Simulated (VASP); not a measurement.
## V3Se4F: relaxation of cell and atoms with PBE

V3Se4F:

```
CELL_PARAMETERS angstrom
5.42213 0.00000 0.00000
-2.71107 4.69571 0.00000
0.00000 0.00000 7.26202
ATOMIC_POSITIONS crystal
V 0.50000 0.00000 0.00000
V 0.00000 0.50000 0.00000
V 0.50000 0.50000 0.00000
Se 0.50000 0.00000 0.50000
Se 0.00000 0.50000 0.50000
Se 0.50000 0.50000 0.50000
Se 0.00000 0.00000 0.50000
F 0.00000 0.00000 0.00000
```

The cell was generated, and may not be a known phase.

```yaml
Program: VASP 6.6.1
Task: relaxation of cell and atoms
Functional: PBE
Potentials_or_basis: VASP PAW PBE potentials, release 64 (V_sv, Se, F)
Cutoff: 600 eV
k_mesh: 3 × 3 × 2
Occupations: gaussian, width 0.15 eV
Spin: collinear spin, ferromagnetic start
Starting_moments: "[2.0, 2.0, 2.0, 0.0, 0.0, 0.0, 0.0, 0.0] μB"
Dipole_correction: no
Further_INCAR_settings: ALGO = Normal; EDIFF = 1e-06; IBRION = 2; EDIFFG = -0.08; NSW = 36; ISIF = 3
```

The relaxed volume is 17.96 Å³/atom and the relaxed cell is a = 5.911 Å, b = 5.911 Å, c = 4.748 Å, α = 90.00°, β = 90.00°, γ = 120.00°. The space group after relaxing (to 0.1 Å) is P6/mmm (No. 191) and the energy gained by relaxing is 402.4 meV/atom. The ionic steps are 18. The pressure after relaxing is 0.0 GPa. The band gap on the k mesh is zero (filled and empty bands overlap), the net moment is 0.00 μB per cell and the valence electrons inside the program's atomic spheres are V 11.38; Se 3.84, 3.61 (each value once); F 5.98.

Stress tensor (GPa, compression positive):
```
-0.10  0.00  0.00
 0.00 -0.10  0.00
 0.00  0.00  0.30
```

Step by step:
```tsv
step	energy change (eV)	largest force (eV/Å)	pressure (GPa)	volume (Å³)
1	0.0000	0.0000	0.50	184.90
2	-0.9476	0.0000	-3.78	186.23
3	-1.4292	0.0000	-6.74	186.40
4	-1.8599	0.0000	-8.14	183.96
5	-0.0205	0.0000	18.43	166.68
6	-0.1644	0.0000	-13.70	183.41
7	-2.0291	0.0000	-10.09	177.00
8	-1.9183	0.0000	-2.42	172.35
9	-2.1165	0.0000	-9.19	176.28
10	-2.0809	0.0000	-0.13	165.04
11	-2.3277	0.0000	-5.46	170.62
12	-2.6042	0.0000	-5.05	165.17
13	-3.1687	0.0000	-2.20	149.24
14	-1.8301	0.0000	18.21	119.38
15	-3.2163	0.0000	-0.88	144.85
16	-3.2175	0.0000	-0.34	143.72
17	-3.2176	0.0000	-0.52	144.24
18	-3.2191	0.0000	0.03	143.66
```

Final structure:
```
V Se F
1.0
     5.91069    0.00000    0.00000
    -2.95535    5.11881    0.00000
     0.00000    0.00000    4.74815
V Se F
3 4 1
Cartesian
  2.9553 0.0000 0.0000
  -1.4777 2.5594 0.0000
  1.4777 2.5594 0.0000
  0.0000 5.1188 2.3741
  -1.4777 2.5594 2.3741
  1.4777 2.5594 2.3741
  -2.9553 5.1188 2.3741
  -2.9553 5.1188 4.7481
```

Levels at points of the mesh, in eV from the Fermi level:
Spin up:
```tsv
k point	band 33	band 34	band 35	band 36	band 37	band 38
(0.00, 0.00, 0.00)	-0.63	0.15	0.31	0.31	0.41	0.78
(0.00, 0.00, 0.50)	-0.69	0.13	0.20	0.20	0.22	0.52
```
Spin down:
| k point | band 33 | band 34 | band 35 | band 36 | band 37 | band 38 |
| --- | --- | --- | --- | --- | --- | --- |
| (0.00, 0.00, 0.00) | -0.63 | 0.15 | 0.31 | 0.31 | 0.41 | 0.78 |
| (0.00, 0.00, 0.50) | -0.69 | 0.13 | 0.19 | 0.19 | 0.22 | 0.52 |

It took 63 min on 1 thread of Intel Xeon 8259CL, on a shared host, peak memory 0.56 GiB.

Caveat: the k points lie up to 0.66 Å⁻¹ apart in the final cell; the volume moved by over 15 % at a fixed basis, so the end points are rough; the moments typed at the start vanished in this run; semilocal functionals often make such compounds metallic where correlation or magnetic order opens a gap, which also shifts bond lengths. With open d or f shells a metallic result of PBE can be an artefact of self-interaction; +U or a hybrid may open a gap.
